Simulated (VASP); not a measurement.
# Cl (P4/nmm) in VASP: single point with LDA

Aim: the single point of Cl with LDA.

All numbers are computed with VASP 6.6.1; they aren't measurements. Logs are shortened: lines on timing, memory, paths and dates and some standing lists are left out, and cuts for length are marked.

## Step 1: The cell of the first run

The structure is tetragonal, space group P4/nmm (No. 129). Conventional cell: a = 4.408 Å, b = 4.408 Å, c = 7.202 Å, α = 90.00°, β = 90.00°, γ = 90.00°. Cl (site symmetry 4mm) has 8 Cl at 3.79 to 4.41 Å within 5.0 Å.

## Step 2: Single point, LDA

File INCAR:

```
PREC = Accurate
ENCUT = 520
EDIFF = 1E-6
ISMEAR = 1
SIGMA = 0.1
LREAL = False
LASPH = True
NELM = 60
ALGO = Normal
ISIF = 2
LWAVE = False
LCHARG = False
NBANDS = 14
```

File KPOINTS:

```
regular mesh
0
Gamma
  4 4 4
```

File POSCAR:

```
Cl
1.0
    4.4080000000      0.0000000000      0.0000000000
    0.0000000000      4.4080000000      0.0000000000
    0.0000000000      0.0000000000      7.2020000000
Cl
2
Direct
    0.0000000000      0.5000000000      0.6500000000
    0.5000000000      0.0000000000      0.3500000000
```

Potentials or basis: VASP PAW LDA potentials, release 64 (Cl).

On the command line:

```bash
cat potpaw_LDA.64/Cl/POTCAR > POTCAR
mpirun -np 1 vasp_std > vasp.out
```

OUTCAR:

```text
PREC = Accurate
   ENCUT = 520
   EDIFF = 1E-6
   ISMEAR = 1
   LREAL = False
   LASPH = True
   NELM = 60
   ISIF = 2

 ion  position               nearest neighbor table
   1  0.000  0.500  0.650-
   2  0.500  0.000  0.350-

  LATTYP: Found a simple tetragonal cell.
 ALAT       =     4.4080000000
 C/A-ratio  =     1.6338475499

  Lattice vectors:

 A1 = (   4.4080000000,   0.0000000000,   0.0000000000)
 A2 = (   0.0000000000,   4.4080000000,   0.0000000000)
 A3 = (   0.0000000000,   0.0000000000,   7.2020000000)

Analysis of symmetry for initial positions (statically):
=====================================================================
 Subroutine PRICEL returns:
 Original cell was already a primitive cell.

 Routine SETGRP: Setting up the symmetry group for a
 simple tetragonal supercell.

 Subroutine GETGRP returns: Found 16 space group operations
 (whereof  8 operations were pure point group operations)
 out of a pool of 16 trial point group operations.

The static configuration has the point symmetry D_2d.
 The point group associated with its full space group is D_4h.

Analysis of symmetry for dynamics (positions and initial velocities):
=====================================================================
 Subroutine PRICEL returns:
 Original cell was already a primitive cell.

 Routine SETGRP: Setting up the symmetry group for a
 simple tetragonal supercell.

 Subroutine GETGRP returns: Found 16 space group operations
 (whereof  8 operations were pure point group operations)
 out of a pool of 16 trial point group operations.

The dynamic configuration has the point symmetry D_2d.
 The point group associated with its full space group is D_4h.

 Subroutine INISYM returns: Found 16 space group operations
 (whereof  8 operations are pure point group operations),
 and found     1 'primitive' translations

----------------------------------------------------------------------------------------

                                     Primitive cell

  volume of cell :     139.9382

  direct lattice vectors                    reciprocal lattice vectors
     4.408000000  0.000000000  0.000000000     0.226860254  0.000000000  0.000000000
     0.000000000  4.408000000  0.000000000     0.000000000  0.226860254  0.000000000
     0.000000000  0.000000000  7.202000000     0.000000000  0.000000000  0.138850319

  length of vectors
     4.408000000  4.408000000  7.202000000     0.226860254  0.226860254  0.138850319
[... 83 lines left out ...]
   TEBEG  =    0.0;   TEEND  =   0.0 temperature during run
   PSTRESS=    0.0 pullay stress
   NELECT =      14.0000    total number of electrons
   NUPDOWN=      -1.0000    fix difference up-down
   EMIN   =  10.00;   EMAX   =-10.00  energy-range for DOS
   EFERMI =   0.00;   METHOD = LEGACY
   ISMEAR =     1;   SIGMA  =   0.10  broadening in eV -4-tet -1-fermi 0-gaus
   EFERMI_NEDOS =   21; number of points for ismear=-14 and -15
   IALGO  =     38    algorithm
   IMIX   =      4    mixing-type and parameters
     AMIX     =   0.40;   BMIX     =  1.00
     AMIX_MAG =   1.60;   BMIX_MAG =  1.00
  volume/ion in A,a.u.               =      69.97       472.17
  Fermi-wavevector in a.u.,A,eV,Ry     =   0.759986  1.436165  7.858429  0.577578
  Thomas-Fermi vector in A             =   1.858902
   LORBIT       =      0    0 simple, 1 ext, 2 COOP (PROOUT), +10 PAW based schemes
   GGA     = CA    functional components
   LHFCALC =     F    Hartree Fock is set to
   AEXX    =    0.0000 exact exchange contribution
   IVDW    =     0    specifies the selected vdW correction
   LEPSILON=     F    determine dielectric tensor
   LRPA    =     F    only Hartree local field effects (RPA)
 non-spin polarized calculation
 Methfessel and Paxton  Order N= 1 SIGMA  =   0.10
  energy-cutoff  :      520.00
  volume of cell :      139.94
 maximum number of plane-waves:      3800
 NGX is ok and might be reduce to    36

 number of electron      13.9999996 magnetization

 Free energy of the ion-electron system (eV)
  ---------------------------------------------------
  ext. energy  EPLUGINS =         0.00000000
  ---------------------------------------------------
  free energy    TOTEN  =        -0.88339903 eV

  energy without entropy =       -0.84709690  energy(sigma->0) =       -0.87129832

 E-fermi :  -5.8011     XC(G=0):  -5.0547

 val. band max:       -5.8034513291   @ k =   0.5000   0.2500   0.5000
 cond. band min:      -5.7822415859   @ k =   0.2500   0.0000   0.5000
 fundamental gap:      0.0212097432
 Fermi energy:        -5.8011143719

 k-point     1 :       0.0000    0.0000    0.0000
  band No.  band energies     occupation
      1     -18.2558      2.00000
      2     -18.0248      2.00000
      3      -6.4036      2.00000
      4      -6.2157      2.00000
      5      -6.2157      2.00000
      6      -5.9284      2.07025
      7      -5.7241      0.03616
      8      -5.7241      0.03616
      9       0.9295      0.00000
     10       3.4373      0.00000
     11       4.3627      0.00000
     12       4.4566      0.00000
     13       7.0589      0.00000
     14       7.3700      0.00000
[... 275 lines left out ...]
      1     -18.0876      2.00000
      2     -18.0876      2.00000
      3      -6.6763      2.00000
      4      -6.6763      2.00000
      5      -6.0836      2.00048
      6      -6.0836      2.00048
      7      -5.9170      2.06944
      8      -5.9170      2.06944
      9       4.1551      0.00000
     10       4.1551      0.00000
     11       4.8351      0.00000
     12       4.8351      0.00000
     13       5.8721      0.00000
     14       5.8722      0.00000

------------------------ aborting loop because EDIFF is reached ----------------------------------------

  FORCE on cell =-STRESS in cart. coord.  units (eV):
  Direction    XX          YY          ZZ          XY          YZ          ZX
  --------------------------------------------------------------------------------------
  -------------------------------------------------------------------------------------
  Total       -1.7270199     -1.7270199     -1.3773686      0.0000000      0.0000000      0.0000000
  in kB      -19.7729572    -19.7729572    -15.7697378      0.0000000      0.0000000      0.0000000
  external PRESSURE =     -18.4385507 kB  Pullay stress =       0.0000000 kB

 VOLUME and BASIS-vectors are now :
 -----------------------------------------------------------------------------
  energy-cutoff  :      520.00
  volume of cell :      139.94
      direct lattice vectors                 reciprocal lattice vectors
     4.408000000  0.000000000  0.000000000     0.226860254  0.000000000  0.000000000
     0.000000000  4.408000000  0.000000000     0.000000000  0.226860254  0.000000000
     0.000000000  0.000000000  7.202000000     0.000000000  0.000000000  0.138850319

 POSITION                                       TOTAL-FORCE (eV/Angst)
 -----------------------------------------------------------------------------------
      0.00000      2.20400      4.68130        -0.000000      0.000000     -0.608415
      2.20400      0.00000      2.52070         0.000000      0.000000      0.608415
 -----------------------------------------------------------------------------------
    total drift:                                0.000000      0.000000      0.000000

  FREE ENERGIE OF THE ION-ELECTRON SYSTEM (eV)
  ---------------------------------------------------
  free  energy   TOTEN  =        -0.8833990343 eV

  energy  without entropy=       -0.8470968978  energy(sigma->0) =       -0.87129832
```

OSZICAR:

```text
N       E                     dE             d eps       ncg     rms          rms(c)
DAV:   1     0.956385140698E+02    0.95639E+02   -0.50458E+03   504   0.759E+02
DAV:   2     0.889098117531E+01   -0.86748E+02   -0.82742E+02   744   0.139E+02
DAV:   3    -0.726899864501E+00   -0.96179E+01   -0.95379E+01   642   0.548E+01
DAV:   4    -0.890690634878E+00   -0.16379E+00   -0.16302E+00   660   0.866E+00
DAV:   5    -0.893667370857E+00   -0.29767E-02   -0.29765E-02   708   0.123E+00    0.642E-01
DAV:   6    -0.884698981645E+00    0.89684E-02   -0.19685E-02   642   0.663E-01    0.359E-01
DAV:   7    -0.883520793599E+00    0.11782E-02   -0.28023E-03   672   0.248E-01    0.246E-01
DAV:   8    -0.883361561750E+00    0.15923E-03   -0.89946E-04   654   0.147E-01    0.109E-01
DAV:   9    -0.883372379963E+00   -0.10818E-04   -0.76963E-05   654   0.486E-02    0.128E-02
DAV:  10    -0.883389493125E+00   -0.17113E-04   -0.16255E-05   588   0.206E-02    0.112E-02
DAV:  11    -0.883396703986E+00   -0.72109E-05   -0.34009E-06   576   0.863E-03    0.306E-03
DAV:  12    -0.883398846229E+00   -0.21422E-05   -0.49630E-07   476   0.352E-03    0.101E-03
DAV:  13    -0.883399034262E+00   -0.18803E-06   -0.17070E-07   492   0.170E-03
   1 F= -.88339903E+00 E0= -.87129832E+00  d E =-.363021E-01
```

stdout:

```text
POSCAR found type information on POSCAR Cl
 POSCAR found :  1 types and       2 ions
 scaLAPACK will be used
 LDA part: xc-table for (Slater(with rela. corr.)+CA(PZ))
 , standard interpolation
 POSCAR, INCAR and KPOINTS ok, starting setup
 FFT: planning ... GRIDC
 FFT: planning ... GRID_SOFT
 FFT: planning ... GRID
 WAVECAR not read
 entering main loop
```

Wall time 18 s (1 thread of Intel Xeon Platinum 8259CL at 2.50GHz (Skylake/Cascade Lake), shared host); peak memory 0.19 GiB.

What came out:

```
Free energy            : -0.8834 eV
Pressure               : -1.8 GPa
Largest force          : 0.608 eV/Å
Band gap on the k mesh : zero (bands 7 and 8 overlap by 0.19 eV)
```

Forces on the atoms (eV/Å):
```
Cl   0.000  0.000 -0.608
Cl   0.000  0.000  0.608
```

Levels at points of the mesh, in eV from the Fermi level:
```csv
k point,band 3,band 4,band 5,band 6,band 7,band 8,band 9,band 10,band 11,band 12
"(0.00, 0.00, 0.00)",-0.60,-0.41,-0.41,-0.13,0.08,0.08,6.73,9.24,10.16,10.26
"(0.50, 0.00, 0.00)",-0.82,-0.82,-0.14,-0.14,-0.04,-0.04,8.97,8.97,10.09,10.09
"(0.50, 0.50, 0.00)",-0.88,-0.88,-0.28,-0.28,-0.11,-0.11,9.50,9.50,10.67,10.67
"(0.00, 0.00, 0.50)",-0.57,-0.41,-0.41,-0.18,0.07,0.07,7.72,7.73,10.36,10.45
"(0.50, 0.00, 0.50)",-0.84,-0.84,-0.14,-0.14,-0.02,-0.02,9.01,9.01,10.14,10.14
"(0.50, 0.50, 0.50)",-0.88,-0.88,-0.28,-0.28,-0.12,-0.12,9.96,9.96,10.64,10.64
```

Caveat: the nearest neighbours stand farther apart than a usual bond.

The gap in the log of VASP goes by the Fermi energy; the results here count the filled bands.